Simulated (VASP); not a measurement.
Input of a VASP 6.6.1 run:

The input INCAR:

```
ALGO = Normal
EDIFF = 1E-6
ENCUT = 600
GGA = PE
GGA_COMPAT = F
ISIF = 2
ISMEAR = 0
LASPH = T
LCHARG = F
LREAL = F
LWAVE = F
NBANDS = 35
NELM = 120
PREC = Accurate
SIGMA = 0.15
```

The input KPOINTS:

```
k-points
0
Gamma
  3 3 2
```

File POSCAR:

```
Sn2TeO3
1.0
    4.2316311610     -0.0000000030      0.0000000000
   -2.1158155779      3.6647000864      0.0000000000
    0.0000000000      0.0000000000      9.7482887022
Sn Te O
2 1 3
Direct
    0.0000000000      0.0000000000      0.6941704902
    0.0000000000      0.0000000000      0.3058295098
    0.0000000000      0.0000000000      0.0000000000
    0.3333333333      0.6666666667      0.5000000000
    0.6666666667      0.3333333333      0.5000000000
    0.0000000000      0.0000000000      0.5000000000
```

Potentials or basis: VASP PAW PBE potentials, release 64 (Sn_d, Te, O).

Command:

```sh
$ cat potpaw_PBE.64/Sn_d/POTCAR potpaw_PBE.64/Te/POTCAR potpaw_PBE.64/O/POTCAR > POTCAR
$ mpirun -np 1 vasp_std > vasp.out
```

Q: What does it give for the largest force?

A: 0.056 eV/Å.

Q: Predict the pressure.

A: 0.4 GPa.

Q: What does it give for the band gap on the k mesh?

A: Zero (bands 26 and 27 overlap by 0.77 eV).

Stress tensor (GPa, compression positive):
```
0.40 0.00 0.00
0.00 0.40 0.00
0.00 0.00 0.50
```

Caveat: the k points lie up to 0.57 Å⁻¹ apart, too coarse for converged energies and pressures of a metal; semilocal functionals underestimate gaps, and a narrow one can read as zero; spin-orbit coupling is left out, which moves the levels of the heavy elements.

The PBE single point behind this (6 atoms in its input) needed 71 s (wall time) on one MPI rank of Intel Xeon Platinum 8259CL (Skylake/Cascade Lake). The host was shared with other jobs.
